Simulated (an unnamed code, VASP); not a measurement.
**One calculation of TePb, two programs**

```xyz
2
Lattice="0.0000 3.2678 3.2678 3.2678 0.0000 3.2678 3.2678 3.2678 0.0000" Properties=species:S:1:pos:R:3 pbc="T T T"
Pb    0.0000    0.0000    0.0000
Te    3.2678    3.2678    3.2678
```

Alike in both runs: task single point; functional PBE; k mesh 6 × 6 × 6; no spin polarisation.

|  | VASP | unnamed code |
| --- | --- | --- |
| version | VASP 6.6.1 | unnamed code |
| potentials or method | VASP PAW PBE potentials, release 64 (Pb_d, Te) | plane waves |
| plane-wave cutoff (eV) | 500 | 420 |
| occupations | gaussian, width 0.01 eV | fixed |
| valence electrons in the cell | 20 | 30 |

```csv
,VASP,unnamed code,unnamed code less VASP
gap on the k mesh at the Fermi level (eV),0.80,0.80,-0.004
pressure (GPa),0.6,0.6,+0.06
```

VASP's potentials hold 20 valence electrons a cell and the unnamed code's 30, so a difference there can come from the potentials and not from the codes.

Spin-orbit coupling is off throughout.

Cost of the runs:

|  | VASP | unnamed code |
| --- | --- | --- |
| wall time | not given | 7.2 s |
| run on | 1 core | 4 threads |
| processor | Intel Xeon Platinum 8259CL (Skylake/Cascade Lake) | Arm Neoverse N1 |
| launch command | `mpirun -np 1 vasp_std > vasp.out` | `dft run input.yaml --threads 4 --pin off --max-ram 3686MiB --backend cpu --events-out ev --progress --plain --runs-dir out` |

Each run was timed once on a shared host, so it is rough. A time includes anything else that the run computed. The unnamed code was a development build.
